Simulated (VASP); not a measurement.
# Al3GaN4 (Pm) in VASP: further runs, part 2 of 2

VASP 6.6.1. Earlier steps stand in the parts before.

**4. Single point, r2SCAN (strain along c alone, the other axes held: -1.5 %, then relaxed in part)**

Contents of POSCAR:

```
Al3GaN4
1.0
    5.0380821729      0.0000000000      0.0000450499
    0.0000000000      3.1249488270      0.0000000000
   -0.0031768959      0.0000000000      5.3292371247
Al Ga N
3 1 4
Direct
    0.4997584767      0.5000000000      0.1677264242
    0.0000833482      0.5000000000      0.8345686809
    0.0004488449      0.0000000000      0.3311169942
    0.4985839173      0.0000000000      0.6667473252
    0.1111385165      0.0000000000      0.6677932141
    0.1234184275      0.5000000000      0.1685733980
    0.6261063409      0.5000000000      0.8391552742
    0.6240611278      0.0000000000      0.3243196891
```

Contents of INCAR.step1:

```
SYSTEM = Al3GaN4
ALGO     = Normal         ! electronic algorithm
EDIFF    = 1E-4           ! SCF threshold, eV
ENCUT    = 520            ! plane-wave cutoff, eV
GGA      = PE             ! functional
ISMEAR   = 0              ! smearing method
LASPH    = .TRUE.         ! aspherical terms in the spheres
LCHARG   = .FALSE.        ! write CHGCAR
LREAL    = .FALSE.        ! projectors in reciprocal space
LWAVE    = .TRUE.         ! write WAVECAR
NBANDS   = 31             ! bands
NELM     = 100            ! most SCF steps
PREC     = Accurate       ! precision mode
SIGMA    = 0.02           ! smearing width, eV
```

Contents of INCAR.step2:

```
SYSTEM = Al3GaN4
ALGO     = Normal         ! electronic algorithm
EDIFF    = 1E-6           ! SCF threshold, eV
ENCUT    = 520            ! plane-wave cutoff, eV
ISIF     = 2              ! what is computed and relaxed
ISMEAR   = 0              ! smearing method
ISTART   = 1            
LASPH    = .TRUE.         ! aspherical terms in the spheres
LCHARG   = .FALSE.        ! write CHGCAR
LMIXTAU  = .TRUE.       
LREAL    = .FALSE.        ! projectors in reciprocal space
LWAVE    = .FALSE.        ! write WAVECAR
METAGGA  = R2SCAN         ! meta-GGA
NBANDS   = 31             ! bands
NELM     = 100            ! most SCF steps
PREC     = Accurate       ! precision mode
SIGMA    = 0.02           ! smearing width, eV
```

Contents of KPOINTS:

```
k-points
0
G
  6 8 4
  0 0 0
```

Started as:

```bash
> cat potpaw_PBE.64/Al/POTCAR potpaw_PBE.64/Ga_d/POTCAR potpaw_PBE.64/N/POTCAR > POTCAR
> cp INCAR.step1 INCAR
> mpirun -np 1 vasp_std > vasp.out
> cp INCAR.step2 INCAR
> mpirun -np 1 vasp_std > vasp.out
```

Wall time 17 min (1 thread of Intel Xeon 8259CL, shared host); peak memory 0.31 GiB.

The run converged. Its results:

- Free energy: -79.5347 eV
- Pressure: 3.3 GPa
- Largest force: 0.094 eV/Å
- Band gap on the k mesh: 4.29 eV

Forces in eV/Å, atoms in the order of the input:
```
Al   0.003  0.000  0.002
Al  -0.004  0.000  0.003
Al  -0.001  0.000  0.000
Ga   0.001  0.000 -0.018
N   -0.074  0.000  0.003
N    0.000  0.000  0.003
N    0.051  0.000  0.079
N    0.023  0.000 -0.072
```

Stress tensor (GPa, compression positive):
```
1.59 0.00 0.01
0.00 2.20 0.00
0.01 0.00 6.11
```

Levels at points of the mesh, in eV from the valence-band top:
```csv
k point,band 17,band 18,band 19,band 20,band 21,band 22,band 23,band 24,band 25,band 26
"(0.00, 0.00, 0.00)",-0.83,-0.81,-0.05,-0.01,0.00,4.29,6.20,6.55,7.01,8.52
"(0.50, 0.00, 0.00)",-1.36,-0.73,-0.61,-0.27,-0.21,5.57,5.95,6.54,7.03,9.44
"(0.00, 0.50, 0.00)",-2.91,-1.94,-1.85,-1.58,-1.54,6.36,6.38,8.54,8.64,9.07
"(0.50, 0.50, 0.00)",-2.99,-1.26,-1.24,-1.22,-0.92,6.91,7.31,7.33,7.34,9.21
"(0.00, 0.00, 0.50)",-1.67,-0.64,-0.61,-0.39,-0.24,6.28,6.61,7.83,8.28,8.68
"(0.50, 0.00, 0.50)",-1.48,-1.31,-1.26,-1.24,-0.77,6.64,6.92,7.15,7.29,9.13
"(0.00, 0.50, 0.50)",-2.17,-1.97,-1.91,-0.77,-0.58,6.12,6.33,6.69,6.69,7.94
"(0.50, 0.50, 0.50)",-1.57,-1.52,-1.48,-1.34,-1.23,5.45,5.88,5.92,5.98,8.72
```

Caveat: the cell differs from its parent crystal (strain along c alone, the other axes held: -1.5 %, then relaxed in part); the cell stands under pressure; the PAW data sets were made with another functional, which shifts forces and pressure a little.

**5. Single point, r2SCAN**

This run uses another cell than the first one, of 10.75 Å³/atom.

Contents of POSCAR:

```
Al3GaN4
1.0
    5.0556661666      0.0000000000      0.0000491451
    0.0000000000      3.1347984333      0.0000000000
   -0.0033151267      0.0000000000      5.4275738950
Al Ga N
3 1 4
Direct
    0.5002177944      0.5000000000      0.1672498542
    0.0005905808      0.5000000000      0.8348988223
    0.0009644396      0.0000000000      0.3316439909
    0.4994603572      0.0000000000      0.6662261063
    0.1107578998      0.0000000000      0.6663259942
    0.1227097768      0.5000000000      0.1671057858
    0.6254356338      0.5000000000      0.8406636386
    0.6234625174      0.0000000000      0.3258868078
```

Contents of INCAR.step1:

```
ALGO     = Normal         # electronic algorithm
EDIFF    = 1E-4           # SCF threshold, eV
ENCUT    = 520            # plane-wave cutoff, eV
GGA      = PE             # functional
ISMEAR   = 0              # smearing method
LASPH    = T              # aspherical terms in the spheres
LCHARG   = F              # write CHGCAR
LREAL    = F              # projectors in reciprocal space
LWAVE    = T              # write WAVECAR
NBANDS   = 31             # bands
NELM     = 100            # most SCF steps
PREC     = Accurate       # precision mode
SIGMA    = 0.02           # smearing width, eV
```

Contents of INCAR.step2:

```
ALGO     = Normal         # electronic algorithm
EDIFF    = 1E-6           # SCF threshold, eV
ENCUT    = 520            # plane-wave cutoff, eV
ISIF     = 2              # what is computed and relaxed
ISMEAR   = 0              # smearing method
ISTART   = 1            
LASPH    = T              # aspherical terms in the spheres
LCHARG   = T              # write CHGCAR
LELF     = T              # ELF
LMIXTAU  = T            
LREAL    = F              # projectors in reciprocal space
LVHAR    = T            
LWAVE    = F              # write WAVECAR
METAGGA  = R2SCAN         # meta-GGA
NBANDS   = 31             # bands
NELM     = 100            # most SCF steps
PREC     = Accurate       # precision mode
SIGMA    = 0.02           # smearing width, eV
```

Contents of KPOINTS:

```
k-points
0
Gamma
  6 8 4
```

Started as:

```bash
> cat potpaw_PBE.64/Al/POTCAR potpaw_PBE.64/Ga_d/POTCAR potpaw_PBE.64/N/POTCAR > POTCAR
> cp INCAR.step1 INCAR
> mpirun -np 1 vasp_std > vasp.out
> cp INCAR.step2 INCAR
> mpirun -np 1 vasp_std > vasp.out
```

Wall time 13 min (1 thread of Intel Xeon Platinum 8259CL at 2.50GHz (Skylake/Cascade Lake), shared host); peak memory 0.31 GiB.

It converged, with:

```yaml
Free_energy: -79.5560 eV
Pressure: -2.0 GPa
Largest_force: 0.091 eV/Å
Band_gap_on_the_k_mesh: 4.08 eV
```

Forces in eV/Å, atoms in the order of the input:
```
Al   0.005  0.000 -0.002
Al  -0.004  0.000  0.000
Al  -0.001  0.000  0.000
Ga   0.008  0.000 -0.003
N   -0.071  0.000  0.000
N   -0.002  0.000  0.000
N    0.047  0.000  0.078
N    0.018  0.000 -0.074
```

Levels at points of the mesh, in eV from the valence-band top:
| k point | band 17 | band 18 | band 19 | band 20 | band 21 | band 22 | band 23 | band 24 | band 25 | band 26 |
| --- | --- | --- | --- | --- | --- | --- | --- | --- | --- | --- |
| (0.00, 0.00, 0.00) | -0.91 | -0.76 | -0.09 | -0.01 | 0.00 | 4.08 | 6.20 | 6.57 | 6.76 | 8.39 |
| (0.50, 0.00, 0.00) | -1.32 | -0.69 | -0.69 | -0.32 | -0.26 | 5.49 | 5.89 | 6.33 | 6.79 | 9.34 |
| (0.00, 0.50, 0.00) | -2.91 | -1.92 | -1.83 | -1.55 | -1.51 | 6.33 | 6.35 | 8.34 | 8.41 | 8.77 |
| (0.50, 0.50, 0.00) | -2.96 | -1.22 | -1.20 | -1.18 | -0.87 | 6.81 | 7.19 | 7.22 | 7.24 | 9.01 |
| (0.00, 0.00, 0.50) | -1.59 | -0.59 | -0.58 | -0.40 | -0.19 | 6.11 | 6.47 | 7.73 | 8.19 | 8.58 |
| (0.50, 0.00, 0.50) | -1.44 | -1.23 | -1.18 | -1.16 | -0.72 | 6.53 | 6.83 | 7.05 | 7.17 | 8.87 |
| (0.00, 0.50, 0.50) | -2.24 | -1.90 | -1.84 | -0.81 | -0.64 | 5.91 | 6.29 | 6.49 | 6.58 | 7.71 |
| (0.50, 0.50, 0.50) | -1.60 | -1.55 | -1.46 | -1.41 | -1.18 | 5.36 | 5.79 | 5.84 | 5.88 | 8.51 |

Caveat: the PAW data sets were made with another functional, which shifts forces and pressure a little. A k mesh can miss the band edges.

**6. Summary**

```csv
cell,gap on the mesh (eV),pressure (GPa),largest force (eV/Å)
"a = 5.038, b = 3.125, c = 5.248 Å, 8 atoms, atomic positions A",4.33,6.8,0.09
"a = 5.038, b = 3.125, c = 5.329 Å, 8 atoms, atomic positions B",4.29,3.3,0.09
"a = 5.056, b = 3.135, c = 5.428 Å, 8 atoms, atomic positions C",4.08,-2.0,0.09
```

Alike in all rows: task single point; level r2SCAN; potentials or basis VASP PAW PBE potentials, release 64 (Al, Ga_d, N); no spin polarisation; k mesh 6 × 8 × 4; cutoff (eV) 520; smearing gaussian 0.02 eV.

Caveats: the PAW data sets were made with another functional, which shifts forces and pressure a little; the stress differs along the axes, from 3 to 12 GPa (at least some runs); the cell stands under pressure (at least some runs).

Total energies depend on the potentials used, so only differences within one code and one set of settings carry meaning.
